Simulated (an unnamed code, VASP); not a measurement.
Two plane-wave programs on Pt

File INCAR:

```
  PREC = Accurate
  ENCUT = 520
  EDIFF = 1E-6
  ISMEAR = 0
  SIGMA = 0.15
  LREAL = F
  LASPH = T
  NELM = 80
  ALGO = Fast
  ISIF = 2
  LWAVE = F
  LCHARG = F
  NBANDS = 17
```

The input KPOINTS:

```
Automatic mesh
0
Gamma
  21 21 10
```

File POSCAR:

```
Pt
1.0
    2.7872338290      0.0000000000      0.0000000000
   -1.3936169145      2.4138153022      0.0000000000
    0.0000000000      0.0000000000      4.8128176121
Pt
2
Direct
    0.6666666667      0.3333333333      0.7500000000
    0.3333333333      0.6666666667      0.2500000000
```

Input for the unnamed code:

```yaml
crystal:
  lattice:
    - [2.787233829, 0.0, 0.0]
    - [-1.3936169145, 2.4138153022, 0.0]
    - [0.0, 0.0, 4.8128176121]
  atoms:
    - { symbol: Pt, position: [0.6666666667, 0.3333333333, 0.75] }
    - { symbol: Pt, position: [0.3333333333, 0.6666666667, 0.25] }
basis:
  ecutwfc: 420
kpoints:
  mp_grid: { grid: [21, 21, 10] }
hamiltonian:
  xc: lda
  pseudopotentials: { kind: paw, paw: { folder: soft_1 } }
scf:
  occupations: { method: gaussian, width: 0.15 }
  lower_state_search: "off"
output:
  forces: true
  stress: true
  eigenvalues: true
```

Alike in both runs: task single point; functional LDA; k mesh 21 × 21 × 10; occupations gaussian, width 0.15 eV; no spin polarisation.

```csv
,VASP,unnamed code
version,VASP 6.6.1,unnamed code
potentials or method,"VASP PAW LDA potentials, release 64 (Pt), cutoff 520 eV","scalar-relativistic, plane waves, PAW"
valence electrons in the cell,20,36
```

```tsv
	VASP	unnamed code	unnamed code less VASP
gap on the k mesh at the Fermi level (eV)	none	none	-
pressure (GPa)	-20.0	-20.6	-0.57
traceless stress, the component that is largest in VASP (GPa)	0.97	1.25	+0.279
```

LDA's correlation is that of Perdew and Zunger in VASP and of Perdew and Wang (1992) in the unnamed code. A gap of «none» marks a metal or a gap that the smearing closes. VASP's potentials hold 20 valence electrons a cell and the unnamed code's 36, so a difference there can come from the potentials and not from the codes.

Neither program's run includes spin-orbit coupling.

Time and hardware:

|  | unnamed code | VASP |
| --- | --- | --- |
| wall time | 2.2 s | not given |
| run on | 2 threads | 1 core |
| processor | Intel Xeon 6975P-C (Granite Rapids) | Intel Xeon Platinum 8375C (Ice Lake) |
| launch command | `dft run input.yaml --threads 2 --pin off --max-ram 4096MiB --backend cpu --events-out ev --progress --plain --runs-dir out` | `mpirun -np 1 vasp_std > vasp.out` |

Each run was timed once on a host shared with other jobs, which can slow it. A time includes anything else that the run computed. The unnamed code was a development build.
